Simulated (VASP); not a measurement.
# Al48N49 (a cell with a defect) in VASP: single point with PBE

Aim: the single point of Al48N49 (a cell with a defect) with PBE.

Everything below comes from runs of VASP 6.6.1. Logs are shortened: lines on timing, memory, paths and dates and some standing lists are left out, and cuts for length are marked.

### Step 1. The cell of the first run

The cell holds a defect, 97 atoms: a = 9.341 Å, b = 10.787 Å, c = 9.967 Å, α = 90.00°, β = 90.00°, γ = 90.00°.

### Step 2. Single point, PBE

File INCAR:

```
SYSTEM = Al48N49
PREC     = Accurate       ! precision mode
ENCUT    = 520            ! plane-wave cutoff, eV
EDIFF    = 1E-6           ! SCF threshold, eV
ISMEAR   = -1             ! smearing method
SIGMA    = 0.05           ! smearing width, eV
LREAL    = Auto         
LASPH    = .True.         ! aspherical terms in the spheres
NELM     = 120            ! most SCF steps
ALGO     = Normal         ! electronic algorithm
ISIF     = 2              ! what is computed and relaxed
LWAVE    = .False.        ! write WAVECAR
LCHARG   = .True.         ! write CHGCAR
GGA      = PE             ! functional
LELF     = .True.         ! ELF
LVHAR    = .True.       
NBANDS   = 248            ! bands
NELECT   = 390.0        
ISYM     = 0            
GGA_COMPAT= .False.
```

File KPOINTS:

```
Automatic mesh
0
Gamma
  1 1 1
  0.25 0.25 0.25
```

File POSCAR:

```
Al48N49
1.0
    9.3414480000      0.0000000000      0.0000000000
    0.0000000000     10.7865750000      0.0000000000
    0.0000000000      0.0000000000      9.9670570000
Al N
48 49
Direct
    0.1653220000      0.0828960000      0.2491360000
    0.1670410000      0.0821540000      0.7481650000
    0.9981460000      0.3326730000      0.2454330000
    0.0192440000      0.3283770000      0.7532420000
    0.4983790000      0.0829050000      0.2491380000
    0.4967150000      0.0820750000      0.7481700000
    0.3318740000      0.3335440000      0.2490350000
    0.3319530000      0.3320150000      0.7503160000
    0.1645420000      0.5831940000      0.2486500000
    0.1617930000      0.5830380000      0.7454870000
    0.9985470000      0.8327740000      0.2479210000
    0.9992540000      0.8391110000      0.7486150000
    0.8318700000      0.0827600000      0.2491170000
    0.8318890000      0.0860790000      0.7479800000
    0.6656090000      0.3326900000      0.2454870000
    0.6445100000      0.3282060000      0.7533460000
    0.4991590000      0.5831920000      0.2486050000
    0.5020710000      0.5829920000      0.7454790000
    0.3318630000      0.8322560000      0.2484950000
    0.3318750000      0.8320490000      0.7476030000
    0.8318770000      0.5838940000      0.2456990000
    0.8318920000      0.5885810000      0.7431920000
    0.6651710000      0.8327940000      0.2479050000
    0.6645600000      0.8390300000      0.7485780000
    0.9986440000      0.1678650000      0.4969050000
    0.9988830000      0.1647820000      0.9992420000
    0.3318830000      0.1677320000      0.4980300000
    0.3318850000      0.1661100000      0.9995970000
    0.1622710000      0.4155560000      0.4993830000
    0.1660290000      0.4173030000      0.9991270000
    0.9976390000      0.6664970000      0.5000300000
    0.9984140000      0.6668710000      0.9953420000
    0.6651390000      0.1678400000      0.4969040000
    0.6648770000      0.1647330000      0.9992860000
    0.5014770000      0.4155350000      0.4994020000
    0.4977900000      0.4172930000      0.9991230000
    0.3318650000      0.6652570000      0.4993570000
    0.3318880000      0.6655920000      0.9966180000
    0.1653050000      0.9162660000      0.4981290000
    0.1658100000      0.9162490000      0.9988620000
    0.8319490000      0.4204670000      0.4986230000
    0.8318620000      0.4170180000      0.9941440000
    0.6661070000      0.6665400000      0.4998890000
    0.6653910000      0.6668430000      0.9953750000
    0.4984450000      0.9162560000      0.4981350000
    0.4979720000      0.9162260000      0.9988380000
    0.8318960000      0.9166210000      0.4980810000
    0.8318820000      0.9171940000      0.9986880000
    0.9985420000      0.1646690000      0.1885490000
    0.0007690000      0.1654470000      0.6891570000
    0.3318550000      0.1662010000      0.1898150000
    0.3319260000      0.1662530000      0.6895910000
    0.1656180000      0.4169180000      0.1886490000
    0.1770630000      0.4161880000      0.6890460000
    0.9991590000      0.6669870000      0.1864840000
    0.0014120000      0.6783040000      0.6893140000
    0.6651760000      0.1646770000      0.1886170000
    0.6629630000      0.1652960000      0.6891560000
    0.4981610000      0.4169030000      0.1886540000
    0.4868480000      0.4161870000      0.6891070000
    0.3318620000      0.6659550000      0.1884610000
    0.3319550000      0.6665660000      0.6895420000
    0.1657670000      0.9163650000      0.1894340000
    0.1674080000      0.9182640000      0.6888600000
    0.8318720000      0.4168210000      0.1851110000
    0.9128470000      0.4420120000      0.6729250000
    0.6645660000      0.6669880000      0.1865260000
    0.6625410000      0.6782310000      0.6892030000
    0.4979650000      0.9163790000      0.1894250000
    0.4964250000      0.9181640000      0.6888640000
    0.8318590000      0.9165080000      0.1891810000
    0.8318990000      0.9208880000      0.6890910000
    0.1656430000      0.0829730000      0.4394880000
    0.1658970000      0.0827060000      0.9392900000
    0.9983780000      0.3309320000      0.4328080000
    0.0004750000      0.3309510000      0.9416180000
    0.4980980000      0.0829760000      0.4395080000
    0.4978380000      0.0826760000      0.9393010000
    0.3318630000      0.3334750000      0.4382700000
    0.3319160000      0.3320450000      0.9413130000
    0.1644970000      0.5830050000      0.4395700000
    0.1648220000      0.5828660000      0.9377250000
    0.9987450000      0.8340450000      0.4381280000
    0.9986180000      0.8352060000      0.9397970000
    0.8318820000      0.0831820000      0.4396610000
    0.8318640000      0.0836120000      0.9388440000
    0.6653530000      0.3309540000      0.4328800000
    0.6632790000      0.3308630000      0.9417120000
    0.4991960000      0.5830080000      0.4395220000
    0.4989570000      0.5828600000      0.9377680000
    0.3318690000      0.8324080000      0.4391440000
    0.3318770000      0.8328400000      0.9391150000
    0.8318600000      0.5872890000      0.4339930000
    0.8318810000      0.5837780000      0.9362450000
    0.6649840000      0.8340870000      0.4381110000
    0.6651440000      0.8351610000      0.9397800000
    0.7511300000      0.4416080000      0.6730700000
```

Potentials or basis: VASP PAW PBE potentials, release 64 (Al, N).

On the command line:

```bash
$ cat potpaw_PBE.64/Al/POTCAR potpaw_PBE.64/N/POTCAR > POTCAR
$ mpirun -np 1 vasp_std > vasp.out
```

OUTCAR:

```text
SYSTEM = Al48N49
   PREC = Accurate
   ENCUT = 520
   EDIFF = 1E-6
   ISMEAR = -1
   LREAL = Auto
   LASPH = .True.
   NELM = 120
   ISIF = 2
   GGA = PE
   NELECT = 390.0
   ISYM = 0

 ion  position               nearest neighbor table
   1  0.165  0.083  0.249-  49 1.89  51 1.89  63 1.89  73 1.90  25 3.06  39 3.06  26 3.07  27 3.07
                            28 3.07  40 3.07   5 3.11   3 3.11  13 3.11  11 3.12  19 3.12   7 3.12
   2  0.167  0.082  0.748-  64 1.86  52 1.88  50 1.89  74 1.90   4 2.99  12 3.05  39 3.07  27 3.07
                            40 3.07  28 3.08   6 3.08  26 3.09  25 3.10   8 3.10  20 3.11  14 3.13
   3  0.998  0.333  0.245-  75 1.87  53 1.90  65 1.90  49 1.90  26 3.05  30 3.05  25 3.07  42 3.08
                            29 3.09  15 3.11  41 3.11  13 3.11   1 3.11   9 3.12   7 3.12  21 3.12
   4  0.019  0.328  0.753-  66 1.77  54 1.87  50 1.88  76 1.89   8 2.92  30 2.97   2 2.99  29 3.01
                            26 3.03  10 3.05  25 3.09  42 3.12  14 3.15  41 3.24  22 3.31
   5  0.498  0.083  0.249-  57 1.89  51 1.89  69 1.89  77 1.90  33 3.06  45 3.06  34 3.07  27 3.07
                            28 3.07  46 3.08   1 3.11  15 3.11  13 3.12  23 3.12   7 3.12  19 3.12
   6  0.497  0.082  0.748-  70 1.86  52 1.88  58 1.89  78 1.91  16 2.99  24 3.05  45 3.07  27 3.07
                            46 3.07  28 3.08   2 3.08  34 3.09  33 3.10   8 3.10  20 3.11  14 3.13
   7  0.332  0.334  0.249-  79 1.89  53 1.89  59 1.89  51 1.90  27 3.06  30 3.07  36 3.07  28 3.07
                            29 3.09  35 3.09  17 3.11   9 3.11   3 3.12  15 3.12   5 3.12   1 3.12
   8  0.332  0.332  0.750-  60 1.81  54 1.81  52 1.89  80 1.90  16 2.92   4 2.92  28 3.06  36 3.07
                            30 3.07  27 3.08  35 3.09  29 3.10   2 3.10   6 3.10  18 3.14  10 3.14
   9  0.165  0.583  0.249-  53 1.89  55 1.89  61 1.90  81 1.90  30 3.06  37 3.08  29 3.08  31 3.08
                            38 3.09  32 3.10  11 3.11  21 3.11  19 3.11   7 3.11   3 3.12  17 3.13
  10  0.162  0.583  0.745-  54 1.89  56 1.90  62 1.91  82 1.92  31 3.02  29 3.05   4 3.05  37 3.05
                            32 3.06  22 3.08  38 3.10  30 3.10  20 3.12   8 3.14  12 3.15  18 3.18
  11  0.999  0.833  0.248-  55 1.89  71 1.89  63 1.90  83 1.90  40 3.07  48 3.07  39 3.08  47 3.08
                            31 3.09  32 3.09  21 3.10   9 3.11  19 3.11  13 3.11  23 3.11   1 3.12
  12  0.999  0.839  0.749-  56 1.83  64 1.88  72 1.89  84 1.91   2 3.05  39 3.05  40 3.06  48 3.06
                            47 3.06  32 3.08  14 3.09  31 3.10  20 3.11  22 3.12  24 3.13  10 3.15
  13  0.832  0.083  0.249-  57 1.89  49 1.89  71 1.89  85 1.90  33 3.06  47 3.06  25 3.06  34 3.07
                            26 3.07  48 3.07   3 3.11  15 3.11  23 3.11  11 3.11   1 3.11   5 3.12
  14  0.832  0.086  0.748-  72 1.88  58 1.89  50 1.89  86 1.90  26 3.07  34 3.07  33 3.08  25 3.08
                            12 3.09  24 3.09  47 3.09  48 3.09   2 3.13   6 3.13  16 3.14   4 3.15
  15  0.666  0.333  0.245-  87 1.87  59 1.90  65 1.90  57 1.90  34 3.05  36 3.05  33 3.07  42 3.08
                            35 3.09   3 3.11  41 3.11  13 3.11   5 3.11  17 3.12   7 3.12  21 3.12
  16  0.645  0.328  0.753-  97 1.77  60 1.87  58 1.88  88 1.89   8 2.92  36 2.97   6 2.99  35 3.01
                            34 3.03  18 3.05  33 3.09  42 3.12  14 3.14  41 3.24  22 3.31
  17  0.499  0.583  0.249-  59 1.89  67 1.89  61 1.90  89 1.90  36 3.06  37 3.08  43 3.08  35 3.09
                            38 3.09  44 3.10  23 3.11  19 3.11  21 3.11   7 3.11  15 3.12   9 3.13
  18  0.502  0.583  0.745-  60 1.89  68 1.90  62 1.91  90 1.92  43 3.03  35 3.05  16 3.05  37 3.06
                            44 3.06  22 3.08  38 3.10  36 3.10  20 3.12   8 3.14  24 3.15  10 3.18
  19  0.332  0.832  0.248-  61 1.89  63 1.89  69 1.89  91 1.90  40 3.07  46 3.07  39 3.07  45 3.07
                            37 3.08  38 3.09  17 3.11   9 3.11  23 3.11  11 3.11   5 3.12   1 3.12
  20  0.332  0.832  0.748-  62 1.88  64 1.89  70 1.89  92 1.91  37 3.06  38 3.06  45 3.07  39 3.07
                            46 3.08  40 3.08   6 3.11   2 3.11  12 3.11  24 3.11  10 3.12  18 3.12
  21  0.832  0.584  0.246-  93 1.88  55 1.90  67 1.90  65 1.90  44 3.07  32 3.07  41 3.08  42 3.09
                            43 3.10  31 3.10  11 3.10  23 3.10   9 3.11  17 3.11  15 3.12   3 3.12
  22  0.832  0.589  0.743-  66 1.89  97 1.89  94 1.92  68 1.93  56 1.93  31 3.00  43 3.00  41 3.04
                            32 3.07  44 3.07  18 3.08  10 3.08  42 3.11  24 3.12  12 3.12   4 3.31
[... 381 lines left out ...]
   EMIN   =  10.00;   EMAX   =-10.00  energy-range for DOS
   EFERMI =   0.00;   METHOD = LEGACY
   ISMEAR =    -1;   SIGMA  =   0.05  broadening in eV -4-tet -1-fermi 0-gaus
   EFERMI_NEDOS =   21; number of points for ismear=-14 and -15
   IALGO  =     38    algorithm
   IMIX   =      4    mixing-type and parameters
     AMIX     =   0.40;   BMIX     =  1.00
     AMIX_MAG =   1.60;   BMIX_MAG =  1.00
  volume/ion in A,a.u.               =      10.35        69.87
  Fermi-wavevector in a.u.,A,eV,Ry     =   1.194377  2.257045 19.409209  1.426537
  Thomas-Fermi vector in A             =   2.330369
   LORBIT       =      0    0 simple, 1 ext, 2 COOP (PROOUT), +10 PAW based schemes
   GGA     = PE    functional components
   LHFCALC =     F    Hartree Fock is set to
   AEXX    =    0.0000 exact exchange contribution
   IVDW    =     0    specifies the selected vdW correction
   LEPSILON=     F    determine dielectric tensor
   LRPA    =     F    only Hartree local field effects (RPA)
 non-spin polarized calculation
  energy-cutoff  :      520.00
  volume of cell :     1004.30
 maximum number of plane-waves:     27045
 NGX is ok and might be reduce to    70

 number of electron     390.0000004 magnetization

 Free energy of the ion-electron system (eV)
  ---------------------------------------------------
  ext. energy  EPLUGINS =         0.00000000
  ---------------------------------------------------
  free energy    TOTEN  =      -709.88906418 eV

  energy without entropy =     -709.88906418  energy(sigma->0) =     -709.88906418

 E-fermi :   8.9783     XC(G=0): -10.9550

 val. band max:        7.7737792214   @ k =  -0.2500   0.2500  -0.2500
 cond. band min:      11.0876648489   @ k =   0.2500  -0.2500  -0.2500
 fundamental gap:      3.3138856275
 Fermi energy:         8.9783277817

 k-point     1 :       0.2500    0.2500    0.2500
  band No.  band energies     occupation
      1     -10.2488      2.00000
      2      -8.8435      2.00000
      3      -8.4852      2.00000
      4      -8.4025      2.00000
      5      -8.3116      2.00000
      6      -8.0481      2.00000
[... 829 lines left out ...]
    206      12.0624      0.00000
    207      12.0956      0.00000
 [bands above 207 left out]

------------------------ aborting loop because EDIFF is reached ----------------------------------------

  FORCE on cell =-STRESS in cart. coord.  units (eV):
  Direction    XX          YY          ZZ          XY          YZ          ZX
  --------------------------------------------------------------------------------------
  -------------------------------------------------------------------------------------
  Total       44.9639950     45.2193204     40.3299231     -0.0227214      0.0194443     -0.0064731
  in kB       71.7316404     72.1389644     64.3388459     -0.0362477      0.0310198     -0.0103266
  external PRESSURE =      69.4031502 kB  Pullay stress =       0.0000000 kB

 VOLUME and BASIS-vectors are now :
 -----------------------------------------------------------------------------
  energy-cutoff  :      520.00
  volume of cell :     1004.30
      direct lattice vectors                 reciprocal lattice vectors
     9.341448000  0.000000000  0.000000000     0.107049785  0.000000000  0.000000000
     0.000000000 10.786575000  0.000000000     0.000000000  0.092707834  0.000000000
     0.000000000  0.000000000  9.967057000     0.000000000  0.000000000  0.100330519

 POSITION                                       TOTAL-FORCE (eV/Angst)
 -----------------------------------------------------------------------------------
      1.54435      0.89416      2.48315         0.007109      0.004376     -0.000988
      1.56040      0.88616      7.45700         0.003606      0.008545     -0.000170
      9.32413      3.58840      2.44624        -0.000035      0.002848     -0.004408
      0.17977      3.54206      7.50761        -0.004200     -0.005305      0.009972
      4.65558      0.89426      2.48317         0.003548      0.000721      0.005594
      4.64004      0.88531      7.45705         0.007567      0.000662      0.001736
[... 89 lines left out ...]
      6.21341      9.00853      9.36684         0.002186     -0.000224     -0.004179
      7.01664      4.76344      6.70853        -0.244426     -0.001747      0.012302
 -----------------------------------------------------------------------------------
    total drift:                               -0.011484     -0.007883     -0.027176

  FREE ENERGIE OF THE ION-ELECTRON SYSTEM (eV)
  ---------------------------------------------------
  free  energy   TOTEN  =      -709.8890641780 eV

  energy  without entropy=     -709.8890641780  energy(sigma->0) =     -709.88906418
```

Wall time 37 min (1 thread of Intel Xeon 8259CL, shared host); peak memory 1.2 GiB.

Results:

- Free energy: -709.8891 eV
- Largest force: 0.263 eV/Å

Forces in eV/Å, atoms in the order of the input:
```
Al   0.007  0.004 -0.001
Al   0.004  0.009  0.000
Al   0.000  0.003 -0.004
Al  -0.004 -0.005  0.010
Al   0.004  0.001  0.006
Al   0.008  0.001  0.002
Al   0.000  0.001  0.003
Al  -0.012 -0.004  0.009
Al   0.003  0.008 -0.001
Al   0.008  0.004 -0.001
Al   0.002  0.001  0.005
Al   0.003 -0.002  0.003
Al  -0.005 -0.001  0.003
Al  -0.002  0.002  0.003
Al  -0.002  0.002 -0.001
Al   0.009 -0.012  0.004
Al   0.003  0.003  0.007
Al  -0.005  0.011  0.001
Al  -0.003  0.002  0.005
Al   0.000  0.002  0.001
Al  -0.002  0.002 -0.003
Al   0.003 -0.002  0.016
Al   0.000  0.003  0.000
Al   0.002  0.000  0.006
Al  -0.004 -0.010 -0.001
Al  -0.003  0.003  0.000
Al  -0.003 -0.005 -0.002
Al  -0.005 -0.004  0.003
Al   0.005 -0.005 -0.001
Al   0.002 -0.002 -0.004
Al   0.003  0.010 -0.002
Al  -0.004 -0.002 -0.003
Al   0.000 -0.006 -0.003
Al  -0.002 -0.003  0.003
Al  -0.007  0.006  0.000
Al   0.004 -0.002  0.005
Al   0.000  0.001  0.005
Al  -0.004  0.000  0.002
Al   0.002 -0.008 -0.001
Al   0.000 -0.004  0.001
Al  -0.019  0.006 -0.001
Al  -0.001 -0.002 -0.006
Al   0.000  0.005  0.003
Al  -0.002  0.000  0.002
Al   0.001 -0.003  0.003
Al   0.002 -0.006  0.007
Al  -0.005 -0.004  0.000
Al  -0.005 -0.004  0.004
N    0.002  0.005  0.001
N   -0.008  0.006  0.001
N   -0.001  0.003 -0.003
N   -0.005  0.000 -0.002
N   -0.004 -0.003 -0.001
N    0.030  0.002  0.003
N    0.002 -0.002  0.002
N   -0.004  0.009 -0.008
N    0.001  0.003 -0.004
N    0.006  0.012  0.003
N   -0.002 -0.001 -0.002
N   -0.031 -0.004 -0.004
N   -0.002  0.000 -0.001
N   -0.004  0.005 -0.005
N   -0.001  0.002 -0.001
N   -0.007 -0.002  0.000
N    0.001 -0.002  0.001
N    0.259 -0.041  0.024
N    0.001 -0.002 -0.002
N   -0.008  0.002 -0.004
N   -0.001  0.000 -0.003
N   -0.001  0.003  0.000
N    0.002  0.001 -0.001
N    0.001  0.001  0.002
N   -0.001  0.003 -0.001
N    0.003  0.001 -0.001
N    0.006  0.002 -0.002
N   -0.006 -0.005 -0.007
N    0.001  0.000 -0.005
N    0.001  0.001 -0.001
N    0.002 -0.001 -0.005
N   -0.003  0.001 -0.002
N    0.003 -0.001 -0.007
N    0.002  0.000  0.003
N    0.004  0.001 -0.001
N    0.001 -0.002 -0.003
N    0.003  0.002 -0.003
N    0.004  0.004 -0.002
N    0.002 -0.002 -0.011
N    0.006  0.001 -0.011
N    0.002 -0.003 -0.001
N    0.003  0.000 -0.005
N    0.000  0.000 -0.001
N    0.000  0.000 -0.001
N    0.003  0.005 -0.021
N    0.002  0.004 -0.001
N    0.002  0.000 -0.001
N    0.002  0.000 -0.004
N   -0.244 -0.002  0.012
```

Caveat: the cell carries a net charge on a neutralising background, which shifts energy and pressure; the cell is charged against a uniform background, so pressure and absolute levels hang on convention.
